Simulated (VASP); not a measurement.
# CdS (F-43m) in VASP: a series of runs

Aim: see how the results for CdS move with the level of theory and the settings. Levels: PBE, HSE06. Tasks: single point.

Program: VASP 6.6.1. These are calculated values, not measurements. Logs are shortened: lines on timing, memory, paths and dates and some standing lists are left out, and cuts for length are marked.

## 1. The cell of the first run

It takes space group F-43m (No. 216, cubic). Conventional cell: a = 5.833 Å, b = 5.833 Å, c = 5.833 Å, α = 90.00°, β = 90.00°, γ = 90.00°. Cd (site symmetry -43m) has 4 S at 2.53 Å within 3.3 Å. Within 3.3 Å of S (site symmetry -43m) lie 4 Cd at 2.53 Å.

## 2. Single point, PBE

Input file INCAR:

```
SYSTEM = CdS
ALGO = Normal ; EDIFF = 1E-6
ENCUT = 500 ; GGA = PE
GGA_COMPAT = .FALSE. ; ISIF = 2
ISMEAR = 0 ; LASPH = .TRUE.
LCHARG = .FALSE. ; LREAL = .FALSE.
LWAVE = .FALSE. ; NBANDS = 16
NELM = 120 ; PREC = Accurate
SIGMA = 0.01
```

Input file KPOINTS:

```
k-points
0
G
  4 4 4
  0 0 0
```

Input file POSCAR:

```
CdS
1.0
    0.0000000000      2.9165000000      2.9165000000
    2.9165000000      0.0000000000      2.9165000000
    2.9165000000      2.9165000000      0.0000000000
Cd S
1 1
Direct
    0.0000000000      0.0000000000      0.0000000000
    0.2500000000      0.2500000000      0.2500000000
```

Potentials or basis: VASP PAW PBE potentials, release 64 (Cd, S).

On the command line:

```console
cat potpaw_PBE.64/Cd/POTCAR potpaw_PBE.64/S/POTCAR > POTCAR
mpirun -np 1 vasp_std > vasp.out
```

OUTCAR:

```text
SYSTEM = CdS
   EDIFF = 1E-6
   ENCUT = 500
   GGA = PE
   ISIF = 2
   ISMEAR = 0
   LASPH = .TRUE.
   LREAL = .FALSE.
   NELM = 120
   PREC = Accurate

 ion  position               nearest neighbor table
   1  0.000  0.000  0.000-   2 2.53   2 2.53   2 2.53   2 2.53
   2  0.250  0.250  0.250-   1 2.53   1 2.53   1 2.53   1 2.53

  LATTYP: Found a face centered cubic cell.
 ALAT       =     5.8330000000

  Lattice vectors:

 A1 = (   0.0000000000,   2.9165000000,   2.9165000000)
 A2 = (   2.9165000000,   0.0000000000,   2.9165000000)
 A3 = (   2.9165000000,   2.9165000000,   0.0000000000)

Analysis of symmetry for initial positions (statically):
=====================================================================
 Subroutine PRICEL returns:
 Original cell was already a primitive cell.

 Routine SETGRP: Setting up the symmetry group for a
 face centered cubic supercell.

 Subroutine GETGRP returns: Found 24 space group operations
 (whereof 24 operations were pure point group operations)
 out of a pool of 48 trial point group operations.

The static configuration has the point symmetry T_d .

Analysis of symmetry for dynamics (positions and initial velocities):
=====================================================================
 Subroutine PRICEL returns:
 Original cell was already a primitive cell.

 Routine SETGRP: Setting up the symmetry group for a
 face centered cubic supercell.

 Subroutine GETGRP returns: Found 24 space group operations
 (whereof 24 operations were pure point group operations)
 out of a pool of 48 trial point group operations.

The dynamic configuration has the point symmetry T_d .

 Subroutine INISYM returns: Found 24 space group operations
 (whereof 24 operations are pure point group operations),
 and found     1 'primitive' translations

----------------------------------------------------------------------------------------

                                     Primitive cell

  volume of cell :      49.6153

  direct lattice vectors                    reciprocal lattice vectors
     0.000000000  2.916500000  2.916500000    -0.171438368  0.171438368  0.171438368
     2.916500000  0.000000000  2.916500000     0.171438368 -0.171438368  0.171438368
     2.916500000  2.916500000  0.000000000     0.171438368  0.171438368 -0.171438368

  length of vectors
     4.124553855  4.124553855  4.124553855     0.296939964  0.296939964  0.296939964

  position of ions in fractional coordinates (direct lattice)
     0.000000000  0.000000000  0.000000000
     0.250000000  0.250000000  0.250000000

  ion indices of the primitive-cell ions
   primitive index   ion index
                 1           1
                 2           2

----------------------------------------------------------------------------------------

 KPOINTS: k-points

Automatic generation of k-mesh.
 Grid dimensions read from file:
 generate k-points for:    4    4    4

 Generating k-lattice:

  Cartesian coordinates                     Fractional coordinates (reciprocal lattice)
    -0.042859592  0.042859592  0.042859592     0.250000000  0.000000000  0.000000000
     0.042859592 -0.042859592  0.042859592     0.000000000  0.250000000  0.000000000
     0.042859592  0.042859592 -0.042859592     0.000000000  0.000000000  0.250000000

  Length of vectors
     0.074234991  0.074234991  0.074234991

  Shift w.r.t. Gamma in fractional coordinates (k-lattice)
     0.000000000  0.000000000  0.000000000

 Subroutine IBZKPT returns following result:
 ===========================================

 Found      8 irreducible k-points:

 Following reciprocal coordinates:
            Coordinates               Weight
  0.000000  0.000000  0.000000      1.000000
  0.250000  0.000000  0.000000      8.000000
  0.500000  0.000000  0.000000      4.000000
  0.250000  0.250000  0.000000      6.000000
  0.500000  0.250000  0.000000     24.000000
 -0.250000  0.250000  0.000000     12.000000
  0.500000  0.500000  0.000000      3.000000
 -0.250000  0.500000  0.250000      6.000000
   k-points           NKPTS =      8   k-points in BZ     NKDIM =      8   number of bands    NBANDS=     16
   number of dos      NEDOS =    301   number of ions     NIONS =      2
   total plane-waves  NPLWV =  27000
   dimension x,y,z NGX =    30 NGY =   30 NGZ =   30
   dimension x,y,z NGXF=    60 NGYF=   60 NGZF=   60
   ions per type =               1   1
   NGX,Y,Z   is equivalent  to a cutoff of  12.09, 12.09, 12.09 a.u.
   NGXF,Y,Z  is equivalent  to a cutoff of  24.18, 24.18, 24.18 a.u.
 SYSTEM =  CdS
   PREC   = accura    normal or accurate (medium, high low for compatibility)
   ISTART =      0    job   : 0-new  1-cont  2-samecut
   ICHARG =      2    charge: 1-file 2-atom 10-const
   ISPIN  =      1    spin polarized calculation?
   LNONCOLLINEAR =      F non collinear calculations
   LSORBIT =      F    spin-orbit coupling
   LASPH  =      T    aspherical Exc in radial PAW
   ENCUT  =  500.0 eV  36.75 Ry    6.06 a.u.   7.52  7.52  7.52*2*pi/ulx,y,z
   NELM   =    120;   NELMIN=  2; NELMDL= -5     # of ELM steps
   EDIFF  = 0.1E-05   stopping-criterion for ELM
   LREAL  =      F    real-space projection
   EDIFFG = 0.1E-04   stopping-criterion for IOM
   NSW    =      0    number of steps for IOM
   IBRION =     -1    ionic relax: 0-MD 1-quasi-New 2-CG
   NFREE  =      0    steps in history (QN), initial steepest desc. (CG)
   ISIF   =      2    stress and relaxation
   ISYM   =      2    0-nonsym 1-usesym 2-fastsym
   POTIM  = 0.5000    time-step for ionic-motion
   TEBEG  =    0.0;   TEEND  =   0.0 temperature during run
   PSTRESS=    0.0 pullay stress
   NELECT =      18.0000    total number of electrons
   NUPDOWN=      -1.0000    fix difference up-down
   EMIN   =  10.00;   EMAX   =-10.00  energy-range for DOS
   EFERMI =   0.00;   METHOD = LEGACY
   ISMEAR =     0;   SIGMA  =   0.01  broadening in eV -4-tet -1-fermi 0-gaus
   EFERMI_NEDOS =   21; number of points for ismear=-14 and -15
   IALGO  =     38    algorithm
   IMIX   =      4    mixing-type and parameters
     AMIX     =   0.40;   BMIX     =  1.00
     AMIX_MAG =   1.60;   BMIX_MAG =  1.00
  volume/ion in A,a.u.               =      24.81       167.41
  Fermi-wavevector in a.u.,A,eV,Ry     =   1.167599  2.206442 18.548649  1.363287
  Thomas-Fermi vector in A             =   2.304097
   LORBIT       =      0    0 simple, 1 ext, 2 COOP (PROOUT), +10 PAW based schemes
   GGA     = PE    functional components
   LHFCALC =     F    Hartree Fock is set to
   AEXX    =    0.0000 exact exchange contribution
   IVDW    =     0    specifies the selected vdW correction
   LEPSILON=     F    determine dielectric tensor
   LRPA    =     F    only Hartree local field effects (RPA)
 non-spin polarized calculation
 Gauss-broadening in eV      SIGMA  =   0.01
  energy-cutoff  :      500.00
  volume of cell :       49.62
 maximum number of plane-waves:      1283
   NGX = 15   NGY = 15   NGZ = 15

 number of electron      18.0000003 magnetization

 Free energy of the ion-electron system (eV)
  ---------------------------------------------------
  ext. energy  EPLUGINS =         0.00000000
  ---------------------------------------------------
  free energy    TOTEN  =        -6.08779021 eV

  energy without entropy =       -6.08779021  energy(sigma->0) =       -6.08779021

 E-fermi :   1.4363     XC(G=0):  -9.1404

 val. band max:        1.3375008873   @ k =   0.0000   0.0000   0.0000
 cond. band min:       2.4758753638   @ k =   0.0000   0.0000   0.0000
 fundamental gap:      1.1383744765
 Fermi energy:         1.4363067588

 k-point     1 :       0.0000    0.0000    0.0000
  band No.  band energies     occupation
      1     -11.0301      2.00000
      2      -6.4120      2.00000
      3      -6.4120      2.00000
      4      -6.4120      2.00000
      5      -5.9346      2.00000
      6      -5.9346      2.00000
      7       1.3375      2.00000
      8       1.3375      2.00000
      9       1.3375      2.00000
     10       2.4759      0.00000
     11       7.8681      0.00000
     12       7.8681      0.00000
     13       7.8681      0.00000
     14      12.7671      0.00000
     15      12.8062      0.00000
     16      12.8062      0.00000

 k-point     2 :       0.2500    0.0000    0.0000
  band No.  band energies     occupation
      1     -10.8168      2.00000
      2      -6.3409      2.00000
      3      -6.3409      2.00000
      4      -6.1652      2.00000
      5      -5.9303      2.00000
      6      -5.9303      2.00000
      7      -1.1646      2.00000
      8       0.9396      2.00000
      9       0.9396      2.00000
     10       4.1121      0.00000
     11       7.6312      0.00000
     12       8.3734      0.00000
     13       8.3734      0.00000
     14      11.9723      0.00000
     15      11.9723      0.00000
     16      12.6610      0.00000

 k-point     3 :       0.5000    0.0000    0.0000
  band No.  band energies     occupation
      1     -10.6038      2.00000
      2      -6.2920      2.00000
      3      -6.2920      2.00000
      4      -5.8967      2.00000
      5      -5.8967      2.00000
      6      -5.5522      2.00000
      7      -3.0742      2.00000
      8       0.5844      2.00000
      9       0.5844      2.00000
     10       4.3406      0.00000
     11       8.3343      0.00000
     12       8.3343      0.00000
     13       8.8119      0.00000
     14      12.4170      0.00000
     15      13.8780      0.00000
     16      13.8780      0.00000

 k-point     4 :       0.2500    0.2500    0.0000
  band No.  band energies     occupation
      1     -10.7476      2.00000
      2      -6.2529      2.00000
      3      -6.2529      2.00000
      4      -6.2395      2.00000
      5      -5.9506      2.00000
      6      -5.8912      2.00000
      7      -0.9860      2.00000
      8       0.3132      2.00000
      9       0.3132      2.00000
     10       4.9342      0.00000
     11       6.1466      0.00000
     12       9.4771      0.00000
     13       9.4771      0.00000
     14       9.7554      0.00000
     15      13.1836      0.00000
     16      16.0364      0.00000

 k-point     5 :       0.5000    0.2500    0.0000
  band No.  band energies     occupation
      1     -10.5395      2.00000
      2      -6.2385      2.00000
      3      -6.1751      2.00000
      4      -6.0244      2.00000
      5      -5.8819      2.00000
      6      -5.5188      2.00000
      7      -2.5383      2.00000
      8      -0.6341      2.00000
      9      -0.0126      2.00000
     10       5.5432      0.00000
     11       6.8203      0.00000
     12       8.9312      0.00000
     13       9.7534      0.00000
     14      11.7746      0.00000
     15      13.9948      0.00000
     16      14.9524      0.00000

 k-point     6 :      -0.2500    0.2500    0.0000
  band No.  band energies     occupation
      1     -10.6075      2.00000
      2      -6.2603      2.00000
      3      -6.2468      2.00000
      4      -5.9591      2.00000
      5      -5.9460      2.00000
      6      -5.6810      2.00000
      7      -2.1598      2.00000
      8      -0.7023      2.00000
      9       0.5659      2.00000
     10       5.6198      0.00000
     11       7.4830      0.00000
     12       8.0749      0.00000
     13       9.0215      0.00000
     14      11.5739      0.00000
     15      13.6675      0.00000
     16      14.6975      0.00000

 k-point     7 :       0.5000    0.5000    0.0000
  band No.  band energies     occupation
      1     -10.4723      2.00000
      2      -6.1997      2.00000
      3      -6.0636      2.00000
      4      -6.0636      2.00000
      5      -5.8474      2.00000
      6      -5.4869      2.00000
      7      -2.6251      2.00000
      8      -0.5457      2.00000
      9      -0.5457      2.00000
     10       4.8755      0.00000
     11       5.6772      0.00000
     12      10.5689      0.00000
     13      12.1081      0.00000
     14      12.1081      0.00000
     15      13.6933      0.00000
     16      14.8290      0.00000

 k-point     8 :      -0.2500    0.5000    0.2500
  band No.  band energies     occupation
      1     -10.4741      2.00000
      2      -6.1806      2.00000
      3      -6.1605      2.00000
      4      -5.9735      2.00000
      5      -5.9270      2.00000
      6      -5.3011      2.00000
      7      -2.5702      2.00000
      8      -0.9346      2.00000
      9      -0.8597      2.00000
     10       6.7637      0.00000
     11       6.7660      0.00000
     12       8.5701      0.00000
     13       9.4023      0.00000
     14      12.4279      0.00000
     15      14.5497      0.00000
     16      14.6538      0.00000

------------------------ aborting loop because EDIFF is reached ----------------------------------------

  FORCE on cell =-STRESS in cart. coord.  units (eV):
  Direction    XX          YY          ZZ          XY          YZ          ZX
  --------------------------------------------------------------------------------------
  -------------------------------------------------------------------------------------
  Total        1.0397032      1.0397032      1.0397032     -0.0000000     -0.0000000      0.0000000
  in kB       33.5740734     33.5740734     33.5740734     -0.0000000     -0.0000000      0.0000000
  external PRESSURE =      33.5740734 kB  Pullay stress =       0.0000000 kB

 VOLUME and BASIS-vectors are now :
 -----------------------------------------------------------------------------
  energy-cutoff  :      500.00
  volume of cell :       49.62
      direct lattice vectors                 reciprocal lattice vectors
     0.000000000  2.916500000  2.916500000    -0.171438368  0.171438368  0.171438368
     2.916500000  0.000000000  2.916500000     0.171438368 -0.171438368  0.171438368
     2.916500000  2.916500000  0.000000000     0.171438368  0.171438368 -0.171438368

 POSITION                                       TOTAL-FORCE (eV/Angst)
 -----------------------------------------------------------------------------------
      0.00000      0.00000      0.00000         0.000000      0.000000      0.000000
      1.45825      1.45825      1.45825        -0.000000     -0.000000     -0.000000
 -----------------------------------------------------------------------------------
    total drift:                               -0.000000     -0.000000     -0.000000

  FREE ENERGIE OF THE ION-ELECTRON SYSTEM (eV)
  ---------------------------------------------------
  free  energy   TOTEN  =        -6.0877902053 eV

  energy  without entropy=       -6.0877902053  energy(sigma->0) =       -6.08779021
```

Run time: 9.9 s. Hardware: 1 thread of Intel Xeon 8481C, shared host; peak memory 0.16 GiB.

What came out:

- Free energy: -6.0878 eV
- Pressure: 3.4 GPa
- Band gap on the k mesh: 1.14 eV

Caveat: the k points lie up to 0.47 Å⁻¹ apart.

## 3. Single point, HSE06

POSCAR is that of step 2.

Input file INCAR.step1:

```
SYSTEM = CdS
PREC = Accurate ; ENCUT = 400
EDIFF = 1E-5 ; ISMEAR = 0
SIGMA = 0.01 ; LREAL = .FALSE.
LASPH = .TRUE. ; NELM = 120
ALGO = Normal ; ISIF = 2
LWAVE = .TRUE. ; LCHARG = .FALSE.
NBANDS = 16 ; GGA = PE
GGA_COMPAT = .FALSE.
```

Input file INCAR.step2:

```
SYSTEM = CdS
PREC = Accurate ; ENCUT = 400
EDIFF = 1E-6 ; ISMEAR = 0
SIGMA = 0.01 ; LREAL = .FALSE.
LASPH = .TRUE. ; NELM = 120
ALGO = Normal ; ISIF = 2
LWAVE = .FALSE. ; LCHARG = .FALSE.
GGA = PE ; LHFCALC = .TRUE.
HFSCREEN = 0.2079 ; PRECFOCK = Normal
NBANDS = 16 ; ISTART = 1
GGA_COMPAT = .FALSE.
```

Input file KPOINTS:

```
Automatic mesh
0
G
  4 4 4
  0 0 0
```

Potentials or basis: VASP PAW PBE potentials, release 64 (Cd, S).

On the command line:

```console
cat potpaw_PBE.64/Cd/POTCAR potpaw_PBE.64/S/POTCAR > POTCAR
cp INCAR.step1 INCAR
mpirun -np 1 vasp_std > vasp.out
cp INCAR.step2 INCAR
mpirun -np 1 vasp_std > vasp.out
```

OUTCAR:

```text
SYSTEM = CdS
   PREC = Accurate
   ENCUT = 400
   EDIFF = 1E-6
   ISMEAR = 0
   LREAL = .FALSE.
   LASPH = .TRUE.
   NELM = 120
   ISIF = 2
   GGA = PE
   LHFCALC = .TRUE.
   HFSCREEN = 0.2079
   PRECFOCK = Normal
   ISTART = 1

 ion  position               nearest neighbor table
   1  0.000  0.000  0.000-   2 2.53   2 2.53   2 2.53   2 2.53
   2  0.250  0.250  0.250-   1 2.53   1 2.53   1 2.53   1 2.53

  LATTYP: Found a face centered cubic cell.
 ALAT       =     5.8330000000

[... 330 lines left out ...]

------------------------ aborting loop because EDIFF is reached ----------------------------------------

  FORCE on cell =-STRESS in cart. coord.  units (eV):
  Direction    XX          YY          ZZ          XY          YZ          ZX
  --------------------------------------------------------------------------------------
  -------------------------------------------------------------------------------------
  Total        0.5223775      0.5223775      0.5223775      0.0000000     -0.0000000      0.0000000
  in kB       16.8686040     16.8686040     16.8686040      0.0000000     -0.0000000      0.0000000
  external PRESSURE =      16.8686040 kB  Pullay stress =       0.0000000 kB

 VOLUME and BASIS-vectors are now :
 -----------------------------------------------------------------------------
  energy-cutoff  :      400.00
  volume of cell :       49.62
      direct lattice vectors                 reciprocal lattice vectors
     0.000000000  2.916500000  2.916500000    -0.171438368  0.171438368  0.171438368
     2.916500000  0.000000000  2.916500000     0.171438368 -0.171438368  0.171438368
     2.916500000  2.916500000  0.000000000     0.171438368  0.171438368 -0.171438368

 POSITION                                       TOTAL-FORCE (eV/Angst)
 -----------------------------------------------------------------------------------
      0.00000      0.00000      0.00000         0.000000      0.000000      0.000000
      1.45825      1.45825      1.45825        -0.000000     -0.000000     -0.000000
 -----------------------------------------------------------------------------------
    total drift:                                0.000099      0.000124      0.000074

  FREE ENERGIE OF THE ION-ELECTRON SYSTEM (eV)
  ---------------------------------------------------
  free  energy   TOTEN  =        -7.5812216160 eV

  energy  without entropy=       -7.5812216160  energy(sigma->0) =       -7.58122162
```

It took 8 min on 1 thread of Intel Xeon 8481C, shared host; peak memory 0.26 GiB.

What came out:

```yaml
Free_energy: -7.5812 eV
Pressure: 1.7 GPa
Band_gap_on_the_k_mesh: 2.18 eV
```

Levels at points of the mesh, in eV from the valence-band top:
```csv
k point,band 5,band 6,band 7,band 8,band 9,band 10,band 11,band 12,band 13,band 14
"(0.00, 0.00, 0.00)",-8.38,-8.38,0.00,0.00,0.00,2.18,7.70,7.70,7.70,12.76
"(0.50, 0.00, 0.00)",-8.34,-7.96,-4.69,-0.80,-0.80,4.11,8.15,8.15,8.68,12.32
"(0.50, 0.50, 0.00)",-8.29,-7.87,-4.22,-2.01,-2.01,4.44,5.47,10.56,12.28,12.28
```

Caveat: the k points lie up to 0.47 Å⁻¹ apart; the PAW data sets were made with another functional, which shifts forces and pressure a little.
